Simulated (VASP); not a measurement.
## GeS: electric field gradients with r2SCAN

The system is GeS.

```
CELL_PARAMETERS angstrom
10.47000 0.00000 0.00000
0.00000 3.64100 0.00000
0.00000 0.00000 4.29700
ATOMIC_POSITIONS crystal
Ge 0.62091 0.25000 0.37197
Ge 0.87909 0.75000 0.87197
Ge 0.12091 0.25000 0.12803
Ge 0.37909 0.75000 0.62803
S 0.85055 0.25000 0.49738
S 0.64945 0.75000 0.99738
S 0.35055 0.25000 0.00262
S 0.14945 0.75000 0.50262
```

* Program: VASP 6.6.1
* Task: electric field gradients
* Functional: r2SCAN
* Potentials or basis: VASP PAW PBE potentials, release 64 (Ge_d, S)
* Cutoff: 450 eV
* k mesh: 5 × 12 × 10
* Occupations: fermi-dirac, width 0.02 eV
* Spin: no spin polarisation
* Dipole correction: no
* Further INCAR settings: ALGO = Normal; EDIFF = 1e-08; NBANDS = 50

```yaml
Pressure: 0.2 GPa
Largest_force: 0.285 eV/Å
Band_gap_on_the_k_mesh: 1.22 eV (least direct gap 1.31 eV)
Largest_electric_field_gradient_by_atom: Ge -79.7; S -53.6 V/Å²
```

Forces on the atoms (eV/Å):
```
Ge   0.208  0.000 -0.194
Ge  -0.208  0.000 -0.194
Ge   0.208  0.000  0.194
Ge  -0.208  0.000  0.194
S   -0.141  0.000  0.209
S    0.141  0.000  0.209
S   -0.141  0.000 -0.209
S    0.141  0.000 -0.209
```

Stress tensor (GPa, compression positive):
```
-0.03  0.00  0.00
 0.00  0.12  0.00
 0.00  0.00  0.40
```

Levels at points of the mesh, in eV from the valence-band top:
```csv
k point,band 36,band 37,band 38,band 39,band 40,band 41,band 42,band 43,band 44,band 45
"(0.00, 0.00, 0.00)",-2.28,-1.80,-0.99,-0.95,-0.09,1.22,2.89,3.18,3.38,3.42
"(0.00, 0.50, 0.00)",-2.41,-1.56,-1.56,-1.19,-1.19,1.70,1.70,1.79,1.79,2.46
"(0.00, 0.00, 0.50)",-1.79,-0.96,-0.96,-0.15,-0.15,1.97,1.97,2.82,2.82,2.92
"(0.00, 0.50, 0.50)",-3.76,-2.39,-2.39,-1.50,-1.50,3.34,3.34,3.57,3.57,5.26
```

Electric field gradients, principal values (V/Å²):
```tsv
atom	least	middle	greatest (by size)
1 Ge	25.555	54.106	-79.661
2 Ge	25.555	54.106	-79.661
3 Ge	25.555	54.106	-79.661
4 Ge	25.555	54.106	-79.661
5 S	26.084	27.557	-53.641
6 S	26.084	27.557	-53.641
7 S	26.084	27.557	-53.641
8 S	26.084	27.557	-53.641
```

Wall time 27 min on 4 MPI ranks on Oxide Virtual Turin-like Processor, with other jobs on the host, peak memory 0.66 GiB a rank.

Caveat: without QUAD_EFG the Cq values of the log hold for a quadrupole moment of 1 mb, not for the nuclei; the PAW data sets were made with another functional, which shifts forces and pressure a little. A k mesh can miss the band edges.
